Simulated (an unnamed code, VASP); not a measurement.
One calculation of Be, two programs

Contents of INCAR:

```
SYSTEM = Be
  PREC = Accurate
  ENCUT = 600
  EDIFF = 1E-6
  ISMEAR = -1
  SIGMA = 0.1
  LREAL = .FALSE.
  LASPH = .TRUE.
  NELM = 80
  ALGO = Normal
  ISIF = 3
  LWAVE = .FALSE.
  LCHARG = .FALSE.
  GGA = CA
  IBRION = 2
  NSW = 80
  EDIFFG = -0.01
```

The input KPOINTS:

```
Automatic mesh
0
G
  10 10 14
  0 0 0
```

File POSCAR:

```
Be
1.0
    3.5790237631      0.0000000000      0.0000000000
   -1.7895118815      3.0995254996      0.0000000000
    0.0000000000      0.0000000000      2.1939415668
Be
3
Direct
    0.0000000000      0.0000000000      0.0000000000
    0.3333333333      0.6666666667      0.5000000000
    0.6666666667      0.3333333333      0.5000000000
```

Input for the unnamed code:

```yaml
crystal:
  lattice:
    - [3.5790237631, 0.0, 0.0]
    - [-1.7895118815, 3.0995254996, 0.0]
    - [0.0, 0.0, 2.1939415668]
  atoms:
    - { symbol: Be, position: [0.0, 0.0, 0.0] }
    - { symbol: Be, position: [0.3333333333, 0.6666666667, 0.5] }
    - { symbol: Be, position: [0.6666666667, 0.3333333333, 0.5] }
hamiltonian:
  xc: lda
  pseudopotentials:
    kind: paw
    paw:
      Be: "pseudopotentials/Be.paw"
basis:
  ecutwfc: 420
  fft_grid_basis: typed
kpoints:
  mp_grid: { grid: [10, 10, 14], shift: [0, 0, 0] }
magnetization:
  spin_polarized: false
scf:
  occupations: { method: fermi_dirac, width: 0.1 }
relax:
  max_steps: 60
  f_tol: 0.01
  cell: {}
```

Alike in both runs: task relaxation of cell and atoms; functional LDA; k mesh 10 × 10 × 14; occupations fermi-dirac, width 0.1 eV; no spin polarisation.

|  | VASP | unnamed code |
| --- | --- | --- |
| version | VASP 6.6.1 | unnamed code |
| potentials or method | VASP PAW LDA potentials, release 64 (Be), cutoff 600 eV | plane waves (420 eV) with PAW, scalar-relativistic |
| valence electrons in the cell | 6 | 6 |

```tsv
	VASP	unnamed code	unnamed code less VASP
relaxed volume (Å³/atom)	7.70	7.68	-0.020
relaxed cell length with the largest relative difference (Å)	2.152	2.149	-0.0034
```

LDA's correlation is that of Perdew and Zunger in VASP and of Perdew and Wang (1992) in the unnamed code.

How long it took:

- unnamed code: 4 s of wall time on 2 threads of an Intel Xeon Platinum 8259CL (Skylake/Cascade Lake).

Each run was timed once on a shared host, so it is rough. The unnamed code's time covers its whole relaxation, of 6 steps. The unnamed code was a development build. These times show the scale of the cost.
